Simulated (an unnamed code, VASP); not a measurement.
## Two plane-wave programs on MgGe5N

INCAR

```
SYSTEM = MgGe5N
PREC = Accurate ; ENCUT = 600
EDIFF = 1E-6 ; ISMEAR = 0
SIGMA = 0.2 ; LREAL = .False.
LASPH = .True. ; NELM = 60
ALGO = Normal ; ISIF = 3
LWAVE = .False. ; LCHARG = .False.
GGA = PE ; IBRION = 2
NSW = 36 ; EDIFFG = -0.08
```

Contents of KPOINTS:

```
Automatic mesh
0
Gamma
  5 5 2
  0 0 0
```

Contents of POSCAR:

```
MgGe5N
1.0
    3.6000000000      0.0000000000      0.0000000000
   -1.8000000000      3.1176914500      0.0000000000
    0.0000000000      0.0000000000     10.5000000000
Mg Ge N
1 5 1
Direct
    0.0000000000      0.0000000000      0.0000000000
    0.3333333300      0.6666666700      0.8100000000
    0.3333333300      0.6666666700      0.1900000000
    0.6666666700      0.3333333300      0.3350000000
    0.6666666700      0.3333333300      0.6650000000
    0.0000000000      0.0000000000      0.5000000000
    0.3333333300      0.6666666700      0.0000000000
```

Input for the unnamed code:

```yaml
crystal:
  lattice:
    - [3.6, 0.0, 0.0]
    - [-1.8, 3.11769145, 0.0]
    - [0.0, 0.0, 10.5]
  atoms:
    - { symbol: Mg, position: [0.0, 0.0, 0.0] }
    - { symbol: Ge, position: [0.33333333, 0.66666667, 0.81] }
    - { symbol: Ge, position: [0.33333333, 0.66666667, 0.19] }
    - { symbol: Ge, position: [0.66666667, 0.33333333, 0.335] }
    - { symbol: Ge, position: [0.66666667, 0.33333333, 0.665] }
    - { symbol: Ge, position: [0.0, 0.0, 0.5] }
    - { symbol: "N", position: [0.33333333, 0.66666667, 0.0] }
basis:
  ecutwfc: 420
kpoints:
  mp_grid: { grid: [5, 5, 2] }
hamiltonian:
  xc: pbe
scf:
  occupations: { method: gaussian, width: 0.2 }
  lower_state_search: "off"
output:
  forces: true
  stress: true
  eigenvalues: true
relax:
  adjacent_minimum: "off"
  f_tol: 0.08
  max_steps: 16
  cell: { stress_tol: 0.8 }
```

Alike in both runs: task relaxation of cell and atoms; functional PBE; k mesh 5 × 5 × 2; occupations gaussian, width 0.2 eV; no spin polarisation.

|  | VASP | unnamed code |
| --- | --- | --- |
| version | VASP 6.6.1 | unnamed code |
| potentials or method | VASP PAW PBE potentials, release 64 (Mg, Ge_d, N) | scalar-relativistic, plane waves, PAW |
| plane-wave cutoff (eV) | 600 | 420 |
| valence electrons in the cell | 77 | 85 |

```tsv
	VASP	unnamed code	unnamed code less VASP
gap on the k mesh at the Fermi level, each at its own relaxed structure (eV)	none	none	-
relaxed volume (Å³/atom)	18.45	18.41	-0.038
relaxed length of the cell vector where the two differ most in proportion (Å)	10.284	10.333	+0.0490
```

A gap of «none» marks a metal or a gap that the smearing closes. VASP's potentials hold 77 valence electrons a cell and the unnamed code's 85, so a difference there can come from the potentials and not from the codes.

The k mesh is coarse, so the values compare programs but aren't converged.

How long it took:

- unnamed code: 46 s of wall time on 1 thread of an Arm Neoverse V1, started by `dft run input.yaml --threads 1 --pin off --max-ram 2560MiB --backend cpu --events-out ev --progress --plain --runs-dir out`.

Each run was timed once on a host shared with other jobs, which can slow it. The unnamed code's time covers its whole relaxation, of 6 steps. The unnamed code was a development build.
